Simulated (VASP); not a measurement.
Here is a VASP 6.6.1 calculation.

Contents of INCAR:

```
SYSTEM = SnPbO2
PREC     = Accurate       ! precision mode
ENCUT    = 520            ! plane-wave cutoff, eV
EDIFF    = 1E-6           ! SCF threshold, eV
ISMEAR   = 0              ! smearing method
SIGMA    = 0.15           ! smearing width, eV
LREAL    = .FALSE.        ! projectors in reciprocal space
LASPH    = .TRUE.         ! aspherical terms in the spheres
NELM     = 100            ! most SCF steps
ALGO     = Normal         ! electronic algorithm
ISIF     = 2              ! what is computed and relaxed
LWAVE    = .FALSE.        ! write WAVECAR
LCHARG   = .TRUE.         ! write CHGCAR
GGA      = PE             ! functional
LELF     = .TRUE.         ! ELF
LVHAR    = .TRUE.       
NBANDS   = 50             ! bands
```

KPOINTS

```
Automatic mesh
0
G
  2 3 2
  0 0 0
```

POSCAR

```
SnPbO2
1.0
    5.6980337916      0.0000000000     -0.3593613909
    0.0000000000      4.6303472533      0.0000000000
   -0.3859807532      0.0000000000      6.1901240649
Sn Pb O
2 2 4
Direct
    1.0030966656      0.2500000000      0.2097997484
   -0.0030966656      0.7500000000      0.7902002516
    0.4574465475      0.2500000000      0.7697369260
    0.5425534525      0.7500000000      0.2302630740
    0.6306426658      0.2500000000      0.1284024741
    0.0742008519      0.2500000000      0.8829257367
    0.9257991481      0.7500000000      0.1170742633
    0.3693573342      0.7500000000      0.8715975259
```

Potentials or basis: VASP PAW PBE potentials, release 64 (Sn_d, Pb_d, O).

Command:

```console
$ cat potpaw_PBE.64/Sn_d/POTCAR potpaw_PBE.64/Pb_d/POTCAR potpaw_PBE.64/O/POTCAR > POTCAR
$ mpirun -np 1 vasp_std > vasp.out
```

(1) What does it give for the band gap on the k mesh?

(2) Estimate the largest force.

(3) What does it give for the pressure?

Answers

(1) 1.64 eV, indirect (least direct gap 1.86 eV).

(2) 0.077 eV/Å.

(3) 0.0 GPa.

Caveat: the k points lie up to 0.55 Å⁻¹ apart; spin-orbit coupling is left out, which moves the levels of the heavy elements.

Timing: the PBE single point behind this (8 atoms in its input) took 3 min of wall time on one MPI rank of AMD EPYC 7R13. The host was shared with other jobs, which can slow a run.
